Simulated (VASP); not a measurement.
# LaB6 (Pm-3m) in VASP: single point with PBE

Aim: the single point of LaB6 with PBE.

Everything below comes from runs of VASP 6.6.1. Logs are shortened: lines on timing, memory, paths and dates and some standing lists are left out, and cuts for length are marked.

### 1 The cell of the first run

The structure is cubic, space group Pm-3m (No. 221). Conventional cell: a = 4.171 Å, b = 4.171 Å, c = 4.171 Å, α = 90.00°, β = 90.00°, γ = 90.00°. Within 4.2 Å of La (site symmetry m-3m) lie 24 B at 3.08 Å and 6 La at 4.17 Å. B (site symmetry 4mm) has 5 B at 1.70 to 1.77 Å within 2.3 Å.

### 2 Single point, PBE

INCAR

```
ALGO = Normal
EDIFF = 1E-6
ENCUT = 500
GGA = PE
GGA_COMPAT = False
ISIF = 2
ISMEAR = 0
LASPH = True
LCHARG = True
LELF = True
LMAXMIX = 6
LREAL = False
LVHAR = True
LWAVE = False
NBANDS = 24
NELM = 200
PREC = Accurate
SIGMA = 0.1
```

KPOINTS

```
k-points
0
Gamma
  4 4 4
```

POSCAR

```
LaB6
1.0
    4.1708057400      0.0000000000      0.0000000000
    0.0000000000      4.1708057400      0.0000000000
    0.0000000000      0.0000000000      4.1708057400
La B
1 6
Direct
    0.0000000000      0.0000000000      0.0000000000
    0.2117000000      0.5000000000      0.5000000000
    0.7883000000      0.5000000000      0.5000000000
    0.5000000000      0.5000000000      0.2117000000
    0.5000000000      0.5000000000      0.7883000000
    0.5000000000      0.2117000000      0.5000000000
    0.5000000000      0.7883000000      0.5000000000
```

Potentials or basis: VASP PAW PBE potentials, release 64 (La, B).

The run is started by

```
$ cat potpaw_PBE.64/La/POTCAR potpaw_PBE.64/B/POTCAR > POTCAR
$ mpirun -np 1 vasp_std > vasp.out
```

OUTCAR:

```text
EDIFF = 1E-6
   ENCUT = 500
   GGA = PE
   ISIF = 2
   ISMEAR = 0
   LASPH = True
   LREAL = False
   NELM = 200
   PREC = Accurate

 ion  position               nearest neighbor table
   1  0.000  0.000  0.000-
   2  0.212  0.500  0.500-   4 1.70   5 1.70   6 1.70   7 1.70   3 1.77
   3  0.788  0.500  0.500-   4 1.70   5 1.70   6 1.70   7 1.70   2 1.77
   4  0.500  0.500  0.212-   2 1.70   3 1.70   6 1.70   7 1.70   5 1.77
   5  0.500  0.500  0.788-   2 1.70   3 1.70   6 1.70   7 1.70   4 1.77
   6  0.500  0.212  0.500-   2 1.70   3 1.70   4 1.70   5 1.70   7 1.77
   7  0.500  0.788  0.500-   2 1.70   3 1.70   4 1.70   5 1.70   6 1.77

  LATTYP: Found a simple cubic cell.
 ALAT       =     4.1708057400

  Lattice vectors:

 A1 = (   4.1708057400,   0.0000000000,   0.0000000000)
 A2 = (   0.0000000000,   4.1708057400,   0.0000000000)
 A3 = (   0.0000000000,   0.0000000000,   4.1708057400)

Analysis of symmetry for initial positions (statically):
=====================================================================
 Subroutine PRICEL returns:
 Original cell was already a primitive cell.

 Routine SETGRP: Setting up the symmetry group for a
 simple cubic supercell.

 Subroutine GETGRP returns: Found 48 space group operations
 (whereof 48 operations were pure point group operations)
 out of a pool of 48 trial point group operations.

The static configuration has the point symmetry O_h .

Analysis of symmetry for dynamics (positions and initial velocities):
=====================================================================
 Subroutine PRICEL returns:
 Original cell was already a primitive cell.

 Routine SETGRP: Setting up the symmetry group for a
 simple cubic supercell.

 Subroutine GETGRP returns: Found 48 space group operations
 (whereof 48 operations were pure point group operations)
 out of a pool of 48 trial point group operations.

The dynamic configuration has the point symmetry O_h .

 Subroutine INISYM returns: Found 48 space group operations
 (whereof 48 operations are pure point group operations),
 and found     1 'primitive' translations

----------------------------------------------------------------------------------------

                                     Primitive cell

  volume of cell :      72.5538

  direct lattice vectors                    reciprocal lattice vectors
     4.170805740  0.000000000  0.000000000     0.239761826  0.000000000  0.000000000
     0.000000000  4.170805740  0.000000000     0.000000000  0.239761826  0.000000000
     0.000000000  0.000000000  4.170805740     0.000000000  0.000000000  0.239761826

  length of vectors
     4.170805740  4.170805740  4.170805740     0.239761826  0.239761826  0.239761826

  position of ions in fractional coordinates (direct lattice)
     0.000000000  0.000000000  0.000000000
     0.211700000  0.500000000  0.500000000
     0.788300000  0.500000000  0.500000000
     0.500000000  0.500000000  0.211700000
     0.500000000  0.500000000  0.788300000
     0.500000000  0.211700000  0.500000000
     0.500000000  0.788300000  0.500000000

  ion indices of the primitive-cell ions
   primitive index   ion index
                 1           1
                 2           2
                 3           3
                 4           4
                 5           5
                 6           6
                 7           7

----------------------------------------------------------------------------------------

 KPOINTS: k-points

Automatic generation of k-mesh.
 Grid dimensions read from file:
 generate k-points for:    4    4    4

 Generating k-lattice:

  Cartesian coordinates                     Fractional coordinates (reciprocal lattice)
     0.059940456  0.000000000  0.000000000     0.250000000  0.000000000  0.000000000
     0.000000000  0.059940456  0.000000000     0.000000000  0.250000000  0.000000000
     0.000000000  0.000000000  0.059940456     0.000000000  0.000000000  0.250000000

  Length of vectors
     0.059940456  0.059940456  0.059940456

  Shift w.r.t. Gamma in fractional coordinates (k-lattice)
     0.000000000  0.000000000  0.000000000

 Subroutine IBZKPT returns following result:
 ===========================================

 Found     10 irreducible k-points:

 Following reciprocal coordinates:
            Coordinates               Weight
  0.000000  0.000000  0.000000      1.000000
  0.250000  0.000000  0.000000      6.000000
  0.500000  0.000000  0.000000      3.000000
  0.250000  0.250000  0.000000     12.000000
  0.500000  0.250000  0.000000     12.000000
  0.500000  0.500000  0.000000      3.000000
  0.250000  0.250000  0.250000      8.000000
  0.500000  0.250000  0.250000     12.000000
  0.500000  0.500000  0.250000      6.000000
  0.500000  0.500000  0.500000      1.000000
   k-points           NKPTS =     10   k-points in BZ     NKDIM =     10   number of bands    NBANDS=     24
   number of dos      NEDOS =    301   number of ions     NIONS =      7
   total plane-waves  NPLWV =  27000
   dimension x,y,z NGX =    30 NGY =   30 NGZ =   30
   dimension x,y,z NGXF=    60 NGYF=   60 NGZF=   60
   ions per type =               1   6
   NGX,Y,Z   is equivalent  to a cutoff of  11.96, 11.96, 11.96 a.u.
   NGXF,Y,Z  is equivalent  to a cutoff of  23.92, 23.92, 23.92 a.u.
 SYSTEM =  unknown system
   PREC   = accura    normal or accurate (medium, high low for compatibility)
   ISTART =      0    job   : 0-new  1-cont  2-samecut
   ICHARG =      2    charge: 1-file 2-atom 10-const
   ISPIN  =      1    spin polarized calculation?
   LNONCOLLINEAR =      F non collinear calculations
   LSORBIT =      F    spin-orbit coupling
   LASPH  =      T    aspherical Exc in radial PAW
   ENCUT  =  500.0 eV  36.75 Ry    6.06 a.u.   7.60  7.60  7.60*2*pi/ulx,y,z
   NELM   =    200;   NELMIN=  2; NELMDL= -5     # of ELM steps
   EDIFF  = 0.1E-05   stopping-criterion for ELM
   LREAL  =      F    real-space projection
   EDIFFG = 0.1E-04   stopping-criterion for IOM
   NSW    =      0    number of steps for IOM
   IBRION =     -1    ionic relax: 0-MD 1-quasi-New 2-CG
   NFREE  =      0    steps in history (QN), initial steepest desc. (CG)
   ISIF   =      2    stress and relaxation
   ISYM   =      2    0-nonsym 1-usesym 2-fastsym
   POTIM  = 0.5000    time-step for ionic-motion
   TEBEG  =    0.0;   TEEND  =   0.0 temperature during run
   PSTRESS=    0.0 pullay stress
   NELECT =      29.0000    total number of electrons
   NUPDOWN=      -1.0000    fix difference up-down
   EMIN   =  10.00;   EMAX   =-10.00  energy-range for DOS
   EFERMI =   0.00;   METHOD = LEGACY
   ISMEAR =     0;   SIGMA  =   0.10  broadening in eV -4-tet -1-fermi 0-gaus
   EFERMI_NEDOS =   21; number of points for ismear=-14 and -15
   IALGO  =     38    algorithm
   IMIX   =      4    mixing-type and parameters
     AMIX     =   0.40;   BMIX     =  1.00
     AMIX_MAG =   1.60;   BMIX_MAG =  1.00
  volume/ion in A,a.u.               =      10.36        69.95
  Fermi-wavevector in a.u.,A,eV,Ry     =   1.205927  2.278871 19.786394  1.454259
  Thomas-Fermi vector in A             =   2.341609
   LORBIT       =      0    0 simple, 1 ext, 2 COOP (PROOUT), +10 PAW based schemes
   GGA     = PE    functional components
   LHFCALC =     F    Hartree Fock is set to
   AEXX    =    0.0000 exact exchange contribution
   IVDW    =     0    specifies the selected vdW correction
   LEPSILON=     F    determine dielectric tensor
   LRPA    =     F    only Hartree local field effects (RPA)
 non-spin polarized calculation
 Gauss-broadening in eV      SIGMA  =   0.10
  energy-cutoff  :      500.00
  volume of cell :       72.55
 maximum number of plane-waves:      1856
   NGX = 15   NGY = 15   NGZ = 15

 number of electron      29.0000000 magnetization

 Free energy of the ion-electron system (eV)
  ---------------------------------------------------
  ext. energy  EPLUGINS =         0.00000000
  ---------------------------------------------------
  free energy    TOTEN  =       -48.54938641 eV

  energy without entropy =      -48.53208775  energy(sigma->0) =      -48.54073708

 E-fermi :   8.5693     XC(G=0): -11.1719

 val. band max:        8.5339628688   @ k =   0.2500   0.2500   0.0000
 cond. band min:       8.6226025908   @ k =   0.2500   0.2500   0.0000
 fundamental gap:      0.0886397221
 Fermi energy:         8.5692797970

 k-point     1 :       0.0000    0.0000    0.0000
  band No.  band energies     occupation
      1     -24.7294      2.00000
      2      -8.4328      2.00000
      3      -8.4328      2.00000
      4      -8.4328      2.00000
      5      -7.7110      2.00000
      6       0.4087      2.00000
[... 16 lines left out ...]
     23      10.3036      0.00000
     24      11.6828      0.00000

 k-point     2 :       0.2500    0.0000    0.0000
  band No.  band energies     occupation
      1     -24.7181      2.00000
      2      -8.9195      2.00000
      3      -8.3954      2.00000
      4      -8.3954      2.00000
      5      -7.2238      2.00000
      6      -1.2934      2.00000
[... 16 lines left out ...]
     23      10.9948      0.00000
     24      11.0184      0.00000

 k-point     3 :       0.5000    0.0000    0.0000
  band No.  band energies     occupation
      1     -24.7068      2.00000
      2      -9.2297      2.00000
      3      -8.3572      2.00000
      4      -8.3572      2.00000
      5      -6.8801      2.00000
      6      -2.1197      2.00000
[... 16 lines left out ...]
     23      10.4549      0.00000
     24      10.5370      0.00000
[... 136 lines left out ...]
 k-point     9 :       0.5000    0.5000    0.2500
  band No.  band energies     occupation
      1     -24.6747      2.00000
      2      -8.7613      2.00000
      3      -8.7613      2.00000
      4      -8.5012      2.00000
      5      -7.2186      2.00000
      6      -1.2569      2.00000
[... 16 lines left out ...]
     23      11.8722      0.00000
     24      12.2392      0.00000

 k-point    10 :       0.5000    0.5000    0.5000
  band No.  band energies     occupation
      1     -24.6643      2.00000
      2      -8.6931      2.00000
      3      -8.6931      2.00000
      4      -8.6931      2.00000
      5      -7.1009      2.00000
      6      -1.5366      2.00000
[... 16 lines left out ...]
     23      12.7151      0.00000
     24      12.7664      0.00000

------------------------ aborting loop because EDIFF is reached ----------------------------------------

  FORCE on cell =-STRESS in cart. coord.  units (eV):
  Direction    XX          YY          ZZ          XY          YZ          ZX
  --------------------------------------------------------------------------------------
  -------------------------------------------------------------------------------------
  Total        1.2167411      1.2167411      1.2167411      0.0000000      0.0000000      0.0000000
  in kB       26.8688370     26.8688370     26.8688370      0.0000000      0.0000000      0.0000000
  external PRESSURE =      26.8688370 kB  Pullay stress =       0.0000000 kB

 VOLUME and BASIS-vectors are now :
 -----------------------------------------------------------------------------
  energy-cutoff  :      500.00
  volume of cell :       72.55
      direct lattice vectors                 reciprocal lattice vectors
     4.170805740  0.000000000  0.000000000     0.239761826  0.000000000  0.000000000
     0.000000000  4.170805740  0.000000000     0.000000000  0.239761826  0.000000000
     0.000000000  0.000000000  4.170805740     0.000000000  0.000000000  0.239761826

 POSITION                                       TOTAL-FORCE (eV/Angst)
 -----------------------------------------------------------------------------------
      0.00000      0.00000      0.00000         0.000000      0.000000      0.000000
      0.88296      2.08540      2.08540        -2.912760     -0.000000      0.000000
      3.28785      2.08540      2.08540         2.912760      0.000000      0.000000
      2.08540      2.08540      0.88296         0.000000      0.000000     -2.912760
      2.08540      2.08540      3.28785        -0.000000     -0.000000      2.912760
      2.08540      0.88296      2.08540        -0.000000     -2.912760      0.000000
      2.08540      3.28785      2.08540         0.000000      2.912760      0.000000
 -----------------------------------------------------------------------------------
    total drift:                                0.000000      0.000000      0.000000

  FREE ENERGIE OF THE ION-ELECTRON SYSTEM (eV)
  ---------------------------------------------------
  free  energy   TOTEN  =       -48.5493864131 eV

  energy  without entropy=      -48.5320877506  energy(sigma->0) =      -48.54073708
```

It took 54 s on 1 thread of Intel Xeon (Emerald Rapids), shared host; peak memory 0.18 GiB.

Results:

- Free energy: -48.5494 eV
- Pressure: 2.7 GPa
- Largest force: 2.913 eV/Å
- Band gap on the k mesh: zero (an odd number of electrons rules out a gap without spin polarisation)

Forces in eV/Å, atoms in the order of the input:
```
La   0.000  0.000  0.000
B   -2.913  0.000  0.000
B    2.913  0.000  0.000
B    0.000  0.000 -2.913
B    0.000  0.000  2.913
B    0.000 -2.913  0.000
B    0.000  2.913  0.000
```

Levels at points of the mesh, in eV from the Fermi level:
```
           k point  band 11  band 12  band 13  band 14  band 15  band 16  band 17  band 18
(0.00, 0.00, 0.00)    -6.59    -2.42    -2.42    -2.42     0.34     0.34     0.34     1.51
(0.50, 0.00, 0.00)    -3.73    -3.73    -3.10    -2.34    -2.09     1.23     1.51     1.51
(0.50, 0.50, 0.00)    -4.62    -4.62    -2.84    -2.84     0.91     0.91     1.69     1.72
(0.50, 0.50, 0.50)    -4.87    -2.53    -2.53    -2.53     0.99     1.52     1.52     1.52
```

Caveat: the k points lie up to 0.38 Å⁻¹ apart, too coarse for converged energies and pressures of a metal; spin-orbit coupling is left out, which moves the levels of the heavy elements; an odd number of electrons without spin polarisation forces a metal; a magnetic or distorted state may lie lower.

The gap in the log of VASP goes by the Fermi energy; the results here count the filled bands.